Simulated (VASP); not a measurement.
Here is a VASP 6.6.1 calculation.

INCAR

```
SYSTEM = AlP
PREC = Accurate
ENCUT = 450
EDIFF = 1E-7
ISMEAR = 0
SIGMA = 0.05
LREAL = .False.
LASPH = .True.
NELM = 120
ALGO = Normal
ISIF = 2
LWAVE = .False.
LCHARG = .False.
LDIPOL = .True.
IDIPOL = 3
DIPOL = 0.5 0.5 0.374
GGA = PE
IVDW = 12
IBRION = 2
NSW = 40
EDIFFG = -0.003
GGA_COMPAT = .False.
NELMIN = 4
NELMDL = -8
```

Contents of KPOINTS:

```
Automatic mesh
0
Gamma
  9 9 1
  0 0 0
```

Contents of POSCAR:

```
AlP
1.0
    3.9263056458      0.0000000000      0.0000000000
   -1.9631528229      3.4002804323      0.0000000000
    0.0000000000      0.0000000000     17.5175017991
Al P
2 2
Selective dynamics
Direct
    0.3333333333      0.6666666667      0.2573854966  F F T
    0.3333333333      0.6666666667      0.4919366870  F F T
    0.6666666667      0.3333333333      0.2568859448  F F F
    0.6666666667      0.3333333333      0.4914371352  F F T
```

Potentials or basis: VASP PAW PBE potentials, release 64 (Al, P).

Command:

```bash
$ cat potpaw_PBE.64/Al/POTCAR potpaw_PBE.64/P/POTCAR > POTCAR
$ mpirun -np 1 vasp_std > vasp.out
```

(1) Predict the band gap on the k mesh.

(2) What does it give for the energy gained by relaxing?

(3) Predict the dispersion energy per atom.

Answers

(1) 1.85 eV (least direct gap 1.86 eV).

(2) 3.6 meV/atom.

(3) -0.160 eV.

Timing: the PBE+D3(BJ) relaxation behind this (4 atoms in its input) took 10 min of wall time on one MPI rank of virtual AMD Turin. The host was shared with other jobs.
